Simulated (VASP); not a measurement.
# Ga16N16F (a cell with a defect) in VASP: further runs, part 2 of 3

VASP 6.6.1. The steps go on from the part before.

## 3. Single point, PBE

INCAR

```
SYSTEM = Ga16N16F
ALGO = Normal
EDIFF = 1E-6
ENCUT = 520
GGA = PE
GGA_COMPAT = .FALSE.
ISIF = 2
ISMEAR = -1
LASPH = .TRUE.
LCHARG = .TRUE.
LELF = .TRUE.
LREAL = Auto
LVHAR = .TRUE.
LWAVE = .FALSE.
NBANDS = 170
NELECT = 296.0
NELM = 120
PREC = Accurate
SIGMA = 0.01
```

KPOINTS

```
Automatic mesh
0
Gamma
  1 1 1
  0.25 0.25 0.25
```

POSCAR

```
Ga16N16F
1.0
    6.4372426900      0.0000000000      0.0000000000
   -3.2186213500      5.5748157000      0.0000000000
    0.0000000000      0.0000000000     10.4870679900
Ga N F
16 16 1
Direct
    0.3298968493      0.1640534951      0.2498125313
    0.1646295635      0.3342044115      0.5019902612
    0.3386087936      0.1684687083      0.7555602774
    0.1633729106      0.3305406132      0.9944968422
    0.3338309493      0.6656501667      0.2482813120
    0.1648392602      0.8348308268      0.5017901100
    0.3339488499      0.6659863213      0.7481878641
    0.1647940012      0.8349935227      0.9950253979
    0.8348911205      0.1643553885      0.2496462312
    0.6648817836      0.3348605766      0.4972499468
    0.8320365926      0.1678518269      0.7556001360
    0.6656173366      0.3339281691      1.0151436999
    0.8354558841      0.6694544180      0.2497569390
    0.6655387817      0.8351006115      0.5019454441
    0.8314935459      0.6613980082      0.7555003942
    0.6690020823      0.8359044049      0.9944441106
    0.3294880285      0.1665947450      0.4384259742
    0.1663181723      0.3327283088      0.1872389882
    0.3646905651      0.1841504823      0.9448976596
    0.1669075350      0.3328196123      0.6889834229
    0.3321920290      0.6676152541      0.4381961674
    0.1671326639      0.8326038473      0.1880426447
    0.3325638401      0.6671049233      0.9364343789
    0.1667745229      0.8331617133      0.6889862836
    0.8330365739      0.1667563647      0.4383027748
    0.6663749236      0.3330730736      0.1999741970
    0.8160118850      0.1834973666      0.9448707694
    0.6672456303      0.3328422140      0.6836217718
    0.8332729905      0.6702908582      0.4383268998
    0.6667448835      0.8328754258      0.1872021810
    0.8157829125      0.6349095989      0.9447599662
    0.6672638886      0.8333762496      0.6889368894
   -0.0022389279      0.0017670539     -0.1157759253
```

Potentials or basis: VASP PAW PBE potentials, release 64 (Ga_d, N, F).

Command:

```bash
$ cat potpaw_PBE.64/Ga_d/POTCAR potpaw_PBE.64/N/POTCAR potpaw_PBE.64/F/POTCAR > POTCAR
$ mpirun -np 1 vasp_std > vasp.out
```

Run time: 21 min. Hardware: 1 thread of AMD EPYC 7R13 (Zen 3), shared host; peak memory 0.54 GiB.

Results (log left out):

| Quantity | Value |
| --- | --- |
| Free energy | -192.2811 eV |
| Largest force | 3.622 eV/Å |

Forces in eV/Å, atoms in the order of the input:
```
Ga  -0.052  0.058  0.069
Ga   0.052 -0.009  0.014
Ga  -0.184 -0.070  0.116
Ga   0.051 -0.064  0.098
Ga  -0.028  0.016  0.014
Ga   0.072 -0.033  0.048
Ga  -0.065  0.042 -0.007
Ga  -0.134  0.077  0.033
Ga  -0.038  0.026  0.074
Ga   0.065 -0.035  0.113
Ga   0.072 -0.031  0.120
Ga   0.000  0.012  0.193
Ga  -0.065  0.026  0.069
Ga   0.039 -0.036  0.015
Ga  -0.033  0.196  0.116
Ga   0.085 -0.001  0.100
N    0.008  0.005  0.058
N    0.020 -0.012  0.110
N   -0.190 -0.221  0.499
N    0.011  0.063 -0.023
N   -0.012  0.003 -0.010
N   -0.019  0.000  0.006
N    0.004 -0.006  0.096
N    0.053 -0.029 -0.002
N   -0.003 -0.002  0.066
N    0.020 -0.016  0.161
N    0.035 -0.025  0.559
N   -0.020  0.005  0.233
N   -0.011 -0.015  0.071
N    0.012  0.001  0.110
N    0.088  0.257  0.521
N   -0.049 -0.069 -0.023
F    0.217 -0.114 -3.614
```

Levels at points of the mesh, in eV from the Fermi level:
```csv
k point,band 146,band 147,band 148,band 149,band 150,band 151
"(0.25, 0.25, 0.25)",-1.30,-0.82,-0.32,3.19,3.95,4.05
```

Caveat: the k points lie up to 0.56 Å⁻¹ apart; the cell carries a net charge on a neutralising background, which shifts energy and pressure; the cell is charged against a uniform background, so pressure and absolute levels hang on convention.

## 4. Single point, PBE

Changes to INCAR since step 3:

```diff
@@ -9,6 +9,4 @@
 LASPH = .TRUE.
-LCHARG = .TRUE.
-LELF = .TRUE.
+LCHARG = .FALSE.
 LREAL = Auto
-LVHAR = .TRUE.
 LWAVE = .FALSE.
```

KPOINTS is that of step 3.

POSCAR

```
Ga16N16F
1.0
    6.4372426900      0.0000000000      0.0000000000
   -3.2186213500      5.5748157000      0.0000000000
    0.0000000000      0.0000000000     10.4870679900
Ga N F
16 16 1
Direct
    0.3326729246      0.1649098463      0.2519190304
    0.1661799028      0.3377198640      0.4995147361
    0.3305153895      0.1651520067      0.7519231312
    0.1642571891      0.3314805546      0.9992959910
    0.3340142941      0.6654582321      0.2482309643
    0.1660061927      0.8334019006      0.4997128850
    0.3330197540      0.6664030167      0.7474053766
    0.1640350248      0.8354521926      0.9998200651
    0.8344145201      0.1647623974      0.2519432507
    0.6646449708      0.3347482859      0.5017287964
    0.8344739318      0.1649663504      0.7505163509
    0.6660653028      0.3333685094      1.0111186473
    0.8345753716      0.6666783621      0.2518422692
    0.6616762267      0.8331254789      0.4994144221
    0.8340524314      0.6689457016      0.7519566963
    0.6680576010      0.8353029500      0.9992077872
    0.3311828770      0.1676595336      0.4395341962
    0.1664458885      0.3318021796      0.1898839601
    0.3478919971      0.1751399602      0.9482668568
    0.1713360564      0.3433839077      0.6831231577
    0.3316067153      0.6678418087      0.4342568394
    0.1670082252      0.8327799967      0.1904805997
    0.3323090374      0.6672841221      0.9391503907
    0.1707362626      0.8284568044      0.6837512646
    0.8318371468      0.1674010497      0.4393276562
    0.6671136878      0.3323254256      0.1982689539
    0.8256897223      0.1742156247      0.9465926996
    0.6662172623      0.3334524583      0.6892231467
    0.8320415554      0.6682685492      0.4394244420
    0.6676914053      0.8327582919      0.1897942306
    0.8242414027      0.6515634230      0.9482006801
    0.6561072611      0.8284844286      0.6830248461
   -0.0001663585     -0.0005029763     -0.1736513963
```

Potentials or basis: VASP PAW PBE potentials, release 64 (Ga_d, N, F).

Command:

```bash
$ cat potpaw_PBE.64/Ga_d/POTCAR potpaw_PBE.64/N/POTCAR potpaw_PBE.64/F/POTCAR > POTCAR
$ mpirun -np 1 vasp_std > vasp.out
```

OUTCAR:

```text
SYSTEM = Ga16N16F
   EDIFF = 1E-6
   ENCUT = 520
   GGA = PE
   ISIF = 2
   ISMEAR = -1
   LASPH = .TRUE.
   LREAL = Auto
   NELECT = 296.0
   NELM = 120
   PREC = Accurate

 ion  position               nearest neighbor table
   1  0.333  0.165  0.252-  26 1.95  22 1.96  17 1.97  18 1.97
   2  0.166  0.338  0.500-  20 1.93  21 1.96  25 1.97  17 1.97
   3  0.331  0.165  0.752-  28 1.98  33 2.00  24 2.01  20 2.02  19 2.06
   4  0.164  0.331  0.999-  27 1.97  19 1.97  23 1.98  18 2.00
   5  0.334  0.665  0.248-  21 1.95  18 1.96  30 1.96  22 1.96
   6  0.166  0.833  0.500-  24 1.93  29 1.97  17 1.97  21 1.97
   7  0.333  0.666  0.747-  20 1.92  32 1.92  24 1.93  23 2.01
   8  0.164  0.835  1.000-  19 1.97  31 1.97  23 1.98  22 2.00
   9  0.834  0.165  0.252-  26 1.95  18 1.96  30 1.96  25 1.97
  10  0.665  0.335  0.502-  28 1.97  17 1.97  29 1.97  25 1.98
  11  0.834  0.165  0.751-  28 1.98  32 2.01  20 2.01  33 2.01  27 2.06
  12  0.666  0.333  0.011-  19 1.89  31 1.89  27 1.90  26 1.96
  13  0.835  0.667  0.252-  26 1.95  22 1.96  30 1.97  29 1.97
  14  0.662  0.833  0.499-  32 1.93  21 1.96  25 1.97  29 1.97
[... 254 lines left out ...]
  band No.  band energies     occupation
      1     -18.1925      2.00000
      2     -10.3239      2.00000
      3     -10.0797      2.00000
      4     -10.0470      2.00000
      5     -10.0213      2.00000
      6      -9.8932      2.00000
[... 967 lines left out ...]
    159      11.1059      0.00000
    160      11.1758      0.00000
 [bands above 160 left out]

------------------------ aborting loop because EDIFF is reached ----------------------------------------

  FORCE on cell =-STRESS in cart. coord.  units (eV):
  Direction    XX          YY          ZZ          XY          YZ          ZX
  --------------------------------------------------------------------------------------
  -------------------------------------------------------------------------------------
  Total       16.3661915     16.5284867     23.5569511      0.1095440      0.0730710     -0.0785320
  in kB       69.6744792     70.3654055    100.2871251      0.4663529      0.3110794     -0.3343279
  external PRESSURE =      80.1090033 kB  Pullay stress =       0.0000000 kB

 VOLUME and BASIS-vectors are now :
 -----------------------------------------------------------------------------
  energy-cutoff  :      520.00
  volume of cell :      376.34
      direct lattice vectors                 reciprocal lattice vectors
     6.437242690  0.000000000  0.000000000     0.155346015  0.089689064  0.000000000
    -3.218621350  5.574815700  0.000000000     0.000000000  0.179378127  0.000000000
     0.000000000  0.000000000 10.487067990     0.000000000  0.000000000  0.095355537

 POSITION                                       TOTAL-FORCE (eV/Angst)
 -----------------------------------------------------------------------------------
      1.61071      0.91934      2.64189        -0.058721      0.045824      0.011596
     -0.01725      1.88273      5.23844         0.051707     -0.030460     -0.009504
      1.59605      0.92069      7.88547         0.031308      0.045664     -0.053384
     -0.00955      1.84794     10.47968         0.049183     -0.020969      0.009019
      0.00827      3.70981      2.60321        -0.044743      0.025708      0.001959
     -1.61378      4.64606      5.24052         0.060784     -0.028890      0.040110
[... 25 lines left out ...]
      1.55694      4.61865      7.16293         0.026655     -0.019192      0.030409
      3.21917      5.57201      8.66597        -0.027258      0.020015      0.079270
 -----------------------------------------------------------------------------------
    total drift:                                0.005472     -0.004283      0.005970

  FREE ENERGIE OF THE ION-ELECTRON SYSTEM (eV)
  ---------------------------------------------------
  free  energy   TOTEN  =      -193.7823389762 eV

  energy  without entropy=     -193.7823389762  energy(sigma->0) =     -193.78233898
```

OSZICAR:

```text
N       E                     dE             d eps       ncg     rms          rms(c)
DAV:   1     0.546115944674E+04    0.54612E+04   -0.11091E+05  2104   0.325E+03
DAV:   2     0.126437075633E+04   -0.41968E+04   -0.40034E+04  2040   0.957E+02
DAV:   3    -0.339856965486E+02   -0.12984E+04   -0.12398E+04  2512   0.329E+02
DAV:   4    -0.207823143459E+03   -0.17384E+03   -0.17085E+03  2304   0.124E+02
[... 11 lines left out ...]
DAV:  16    -0.193782342188E+03    0.21689E-04   -0.15339E-04  2688   0.128E-01    0.318E-02
DAV:  17    -0.193782338235E+03    0.39522E-05   -0.16789E-04  2472   0.778E-02    0.137E-02
DAV:  18    -0.193782338005E+03    0.23028E-06   -0.31815E-05  2560   0.401E-02    0.835E-03
DAV:  19    -0.193782338563E+03   -0.55815E-06   -0.20574E-05  2664   0.257E-02    0.201E-03
DAV:  20    -0.193782338976E+03   -0.41306E-06   -0.39703E-06  1792   0.153E-02
   1 F= -.19378234E+03 E0= -.19378234E+03  d E =-.162625E-13
```

It took 30 min on 1 thread of AMD EPYC 7R13 (Zen 3), shared host; peak memory 0.53 GiB.

What came out:

```
Free energy   : -193.7823 eV
Largest force : 0.185 eV/Å
```

Forces in eV/Å, atoms in the order of the input:
```
Ga  -0.059  0.046  0.012
Ga   0.052 -0.030 -0.010
Ga   0.031  0.046 -0.053
Ga   0.049 -0.021  0.009
Ga  -0.045  0.026  0.002
Ga   0.061 -0.029  0.040
Ga  -0.067  0.044 -0.014
Ga   0.034 -0.023 -0.019
Ga  -0.048  0.033  0.000
Ga   0.048 -0.023  0.014
Ga  -0.070  0.053  0.022
Ga   0.078 -0.039 -0.015
Ga  -0.056  0.035  0.012
Ga   0.058 -0.030 -0.004
Ga  -0.018 -0.046 -0.060
Ga   0.045 -0.021  0.013
N    0.003 -0.009 -0.027
N    0.013  0.006  0.024
N   -0.022 -0.045 -0.042
N    0.009 -0.023  0.022
N   -0.001 -0.002 -0.004
N   -0.018 -0.006 -0.046
N   -0.016  0.007  0.000
N    0.068 -0.033 -0.088
N    0.007  0.004  0.023
N    0.002 -0.006 -0.015
N   -0.131  0.057  0.117
N   -0.014 -0.003 -0.009
N   -0.013 -0.004 -0.016
N   -0.012 -0.002  0.031
N    0.034  0.038 -0.028
N    0.027 -0.019  0.030
F   -0.027  0.020  0.079
```

Levels at points of the mesh, in eV from the Fermi level:
| k point | band 144 | band 145 | band 146 | band 147 | band 148 | band 149 | band 150 | band 151 | band 152 | band 153 |
| --- | --- | --- | --- | --- | --- | --- | --- | --- | --- | --- |
| (0.25, 0.25, 0.25) | -0.88 | -0.64 | -0.60 | -0.48 | -0.31 | 4.03 | 4.78 | 4.90 | 5.03 | 5.09 |

Caveat: the k points lie up to 0.56 Å⁻¹ apart; the cell carries a net charge on a neutralising background, which shifts energy and pressure; the cell is charged against a uniform background, so pressure and absolute levels hang on convention.

(Continued in part 3 of 3.)
